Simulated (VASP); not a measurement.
A run of VASP 6.6.1 is set up as follows.

INCAR

```
SYSTEM = MgI2
  ALGO = Normal
  EDIFF = 1E-6
  ENCUT = 520
  GGA = CA
  ISIF = 2
  ISMEAR = -1
  LASPH = .True.
  LCHARG = .False.
  LREAL = .False.
  LWAVE = .False.
  NBANDS = 15
  NELM = 80
  PREC = Accurate
  SIGMA = 0.05
```

File KPOINTS:

```
k-points
0
Gamma
  8 8 4
  0 0 0
```

POSCAR

```
MgI2
1.0
    4.0840471951      0.0000000000      0.0000000000
   -2.0420235975      3.5368886212      0.0000000000
    0.0000000000      0.0000000000      6.7870156286
I Mg
2 1
Direct
    0.6666666667      0.3333333333      0.7500000000
    0.3333333333      0.6666666667      0.2500000000
    0.0000000000      0.0000000000      0.0000000000
```

Potentials or basis: VASP PAW LDA potentials, release 64 (I, Mg).

Launch:

```bash
$ cat potpaw_LDA.64/I/POTCAR potpaw_LDA.64/Mg/POTCAR > POTCAR
$ mpirun -np 1 vasp_std > vasp.out
```

Problem. Estimate the pressure.

Solution. -1.0 GPa.

Problem. Estimate the largest force.

Solution. 0.215 eV/Å.

Stress tensor (GPa, compression positive):
```
-0.76  0.00  0.00
 0.00 -0.76  0.00
 0.00  0.00 -1.35
```

The LDA single point behind this (3 atoms in its input) took 40 s of wall time on one MPI rank of Intel Xeon Platinum 8259CL (Skylake/Cascade Lake). The host was shared with other jobs, which can slow a run.
